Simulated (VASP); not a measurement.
# Sb2O (P4_2/nmc) in VASP: single point with PBE

Aim: the single point of Sb2O with PBE.

Everything below comes from runs of VASP 6.6.1. Logs are shortened: lines on timing, memory, paths and dates and some standing lists are left out, and cuts for length are marked.

### 1 The cell of the first run

The structure is tetragonal, space group P4_2/nmc (No. 137). Conventional cell: a = 4.639 Å, b = 4.639 Å, c = 6.275 Å, α = 90.00°, β = 90.00°, γ = 90.00°. Sb (site symmetry 2mm) has 2 O at 2.32 Å and 6 Sb at 3.14 to 3.30 Å within 3.3 Å. O (site symmetry -4m2) has 4 Sb at 2.32 Å within 3.1 Å.

The cell was generated, and may not be a known phase.

### 2 Single point, PBE

File INCAR:

```
ALGO = Normal
EDIFF = 1E-6
ENCUT = 600
GGA = PE
GGA_COMPAT = False
ISIF = 2
ISMEAR = 0
LASPH = True
LCHARG = True
LELF = True
LREAL = False
LVHAR = True
LWAVE = False
NBANDS = 25
NELM = 120
PREC = Accurate
SIGMA = 0.2
```

File KPOINTS:

```
k-points
0
Gamma
  4 4 3
```

File POSCAR:

```
Sb2O
1.0
    4.6387559515      0.0000000000      0.0000000000
    0.0000000000      4.6387559515      0.0000000000
    0.0000000000      0.0000000000      6.2753069355
Sb O
4 2
Direct
    0.0000000000      0.5000000000      0.0250480291
    0.0000000000      0.5000000000      0.5250480291
    0.5000000000      0.0000000000      0.4749519709
    0.5000000000      0.0000000000      0.9749519709
    0.0000000000      0.0000000000      0.0000000000
    0.5000000000      0.5000000000      0.5000000000
```

Potentials or basis: VASP PAW PBE potentials, release 64 (Sb, O).

On the command line:

```sh
$ cat potpaw_PBE.64/Sb/POTCAR potpaw_PBE.64/O/POTCAR > POTCAR
$ mpirun -np 1 vasp_std > vasp.out
```

OUTCAR:

```text
EDIFF = 1E-6
   ENCUT = 600
   GGA = PE
   ISIF = 2
   ISMEAR = 0
   LASPH = True
   LREAL = False
   NELM = 120
   PREC = Accurate

 ion  position               nearest neighbor table
   1  0.000  0.500  0.025-   5 2.32   5 2.32   2 3.14   2 3.14   4 3.30   4 3.30   4 3.30   4 3.30

   2  0.000  0.500  0.525-   6 2.32   6 2.32   1 3.14   1 3.14   3 3.30   3 3.30   3 3.30   3 3.30

   3  0.500  0.000  0.475-   6 2.32   6 2.32   4 3.14   4 3.14   2 3.30   2 3.30   2 3.30   2 3.30

   4  0.500  0.000  0.975-   5 2.32   5 2.32   3 3.14   3 3.14   1 3.30   1 3.30   1 3.30   1 3.30

   5  0.000  0.000  0.000-   1 2.32   4 2.32   1 2.32   4 2.32
   6  0.500  0.500  0.500-   2 2.32   3 2.32   3 2.32   2 2.32

  LATTYP: Found a simple tetragonal cell.
 ALAT       =     4.6387559515
 C/A-ratio  =     1.3527995439

  Lattice vectors:

 A1 = (   4.6387559515,   0.0000000000,   0.0000000000)
 A2 = (   0.0000000000,   4.6387559515,   0.0000000000)
 A3 = (   0.0000000000,   0.0000000000,   6.2753069355)

Analysis of symmetry for initial positions (statically):
=====================================================================
 Subroutine PRICEL returns:
 Original cell was already a primitive cell.

 Routine SETGRP: Setting up the symmetry group for a
 simple tetragonal supercell.

 Subroutine GETGRP returns: Found 16 space group operations
 (whereof  8 operations were pure point group operations)
 out of a pool of 16 trial point group operations.

The static configuration has the point symmetry D_2d.
 The point group associated with its full space group is D_4h.

Analysis of symmetry for dynamics (positions and initial velocities):
=====================================================================
 Subroutine PRICEL returns:
 Original cell was already a primitive cell.

 Routine SETGRP: Setting up the symmetry group for a
 simple tetragonal supercell.

 Subroutine GETGRP returns: Found 16 space group operations
 (whereof  8 operations were pure point group operations)
 out of a pool of 16 trial point group operations.

The dynamic configuration has the point symmetry D_2d.
 The point group associated with its full space group is D_4h.

 Subroutine INISYM returns: Found 16 space group operations
[... 90 lines left out ...]
   ENCUT  =  600.0 eV  44.10 Ry    6.64 a.u.   9.26  9.26 12.53*2*pi/ulx,y,z
   NELM   =    120;   NELMIN=  2; NELMDL= -5     # of ELM steps
   EDIFF  = 0.1E-05   stopping-criterion for ELM
   LREAL  =      F    real-space projection
   EDIFFG = 0.1E-04   stopping-criterion for IOM
   NSW    =      0    number of steps for IOM
   IBRION =     -1    ionic relax: 0-MD 1-quasi-New 2-CG
   NFREE  =      0    steps in history (QN), initial steepest desc. (CG)
   ISIF   =      2    stress and relaxation
   ISYM   =      2    0-nonsym 1-usesym 2-fastsym
   POTIM  = 0.5000    time-step for ionic-motion
   TEBEG  =    0.0;   TEEND  =   0.0 temperature during run
   PSTRESS=    0.0 pullay stress
   NELECT =      32.0000    total number of electrons
   NUPDOWN=      -1.0000    fix difference up-down
   EMIN   =  10.00;   EMAX   =-10.00  energy-range for DOS
   EFERMI =   0.00;   METHOD = LEGACY
   ISMEAR =     0;   SIGMA  =   0.20  broadening in eV -4-tet -1-fermi 0-gaus
   EFERMI_NEDOS =   21; number of points for ismear=-14 and -15
   IALGO  =     38    algorithm
   IMIX   =      4    mixing-type and parameters
     AMIX     =   0.40;   BMIX     =  1.00
     AMIX_MAG =   1.60;   BMIX_MAG =  1.00
  volume/ion in A,a.u.               =      22.51       151.87
  Fermi-wavevector in a.u.,A,eV,Ry     =   1.013084  1.914451 13.964194  1.026339
  Thomas-Fermi vector in A             =   2.146232
   LORBIT       =      0    0 simple, 1 ext, 2 COOP (PROOUT), +10 PAW based schemes
   GGA     = PE    functional components
   LHFCALC =     F    Hartree Fock is set to
   AEXX    =    0.0000 exact exchange contribution
   IVDW    =     0    specifies the selected vdW correction
   LEPSILON=     F    determine dielectric tensor
   LRPA    =     F    only Hartree local field effects (RPA)
 non-spin polarized calculation
 Gauss-broadening in eV      SIGMA  =   0.20
  energy-cutoff  :      600.00
  volume of cell :      135.03
 maximum number of plane-waves:      4533
 NGX is ok and might be reduce to    40

 number of electron      31.9999998 magnetization

 Free energy of the ion-electron system (eV)
  ---------------------------------------------------
  ext. energy  EPLUGINS =         0.00000000
  ---------------------------------------------------
  free energy    TOTEN  =       -27.82291668 eV

  energy without entropy =      -27.71307525  energy(sigma->0) =      -27.76799597

 E-fermi :   6.4004     XC(G=0):  -9.7798

 val. band max:        6.3967966870   @ k =   0.2500   0.0000   0.3333
 cond. band min:       6.4317606147   @ k =   0.2500   0.0000   0.3333
 fundamental gap:      0.0349639276
 Fermi energy:         6.4003924827

 k-point     1 :       0.0000    0.0000    0.0000
  band No.  band energies     occupation
      1     -11.9272      2.00000
      2     -11.7552      2.00000
      3      -3.5738      2.00000
      4      -1.5269      2.00000
      5      -1.3889      2.00000
      6       0.1779      2.00000
[... 325 lines left out ...]
     24      10.9588      0.00000
     25      12.4166      0.00000

------------------------ aborting loop because EDIFF is reached ----------------------------------------

  FORCE on cell =-STRESS in cart. coord.  units (eV):
  Direction    XX          YY          ZZ          XY          YZ          ZX
  --------------------------------------------------------------------------------------
  -------------------------------------------------------------------------------------
  Total       -0.7334825     -0.7334825     -0.3529155      0.0000000     -0.0000000      0.0000000
  in kB       -8.7028661     -8.7028661     -4.1873883      0.0000000     -0.0000000      0.0000000
  external PRESSURE =      -7.1977069 kB  Pullay stress =       0.0000000 kB

 VOLUME and BASIS-vectors are now :
 -----------------------------------------------------------------------------
  energy-cutoff  :      600.00
  volume of cell :      135.03
      direct lattice vectors                 reciprocal lattice vectors
     4.638755952  0.000000000  0.000000000     0.215575040  0.000000000  0.000000000
     0.000000000  4.638755952  0.000000000     0.000000000  0.215575040  0.000000000
     0.000000000  0.000000000  6.275306935     0.000000000  0.000000000  0.159354755

 POSITION                                       TOTAL-FORCE (eV/Angst)
 -----------------------------------------------------------------------------------
      0.00000      2.31938      0.15718         0.000000      0.000000     -0.016502
      0.00000      2.31938      3.29484        -0.000000      0.000000     -0.016502
      2.31938      0.00000      2.98047        -0.000000      0.000000      0.016502
      2.31938      0.00000      6.11812         0.000000      0.000000      0.016502
      0.00000      0.00000      0.00000        -0.000000     -0.000000      0.000000
      2.31938      2.31938      3.13765        -0.000000      0.000000      0.000000
 -----------------------------------------------------------------------------------
    total drift:                                0.000000      0.000000     -0.000000

  FREE ENERGIE OF THE ION-ELECTRON SYSTEM (eV)
  ---------------------------------------------------
  free  energy   TOTEN  =       -27.8229166802 eV

  energy  without entropy=      -27.7130752530  energy(sigma->0) =      -27.76799597
```

Wall time 40 s (1 thread of Intel Xeon (Emerald Rapids), shared host); peak memory 0.27 GiB.

What came out:

```yaml
Free_energy: -27.8229 eV
Pressure: -0.7 GPa
Largest_force: 0.017 eV/Å
Band_gap_on_the_k_mesh: zero (bands 16 and 17 overlap by 0.49 eV)
```

Forces on the atoms (eV/Å):
```
Sb   0.000  0.000 -0.017
Sb   0.000  0.000 -0.017
Sb   0.000  0.000  0.017
Sb   0.000  0.000  0.017
O    0.000  0.000  0.000
O    0.000  0.000  0.000
```

Stress tensor (GPa, compression positive):
```
-0.87  0.00  0.00
 0.00 -0.87  0.00
 0.00  0.00 -0.42
```

Caveat: spin-orbit coupling is left out, which moves the levels of the heavy elements.

The gap in the log of VASP goes by the Fermi energy; the results here count the filled bands.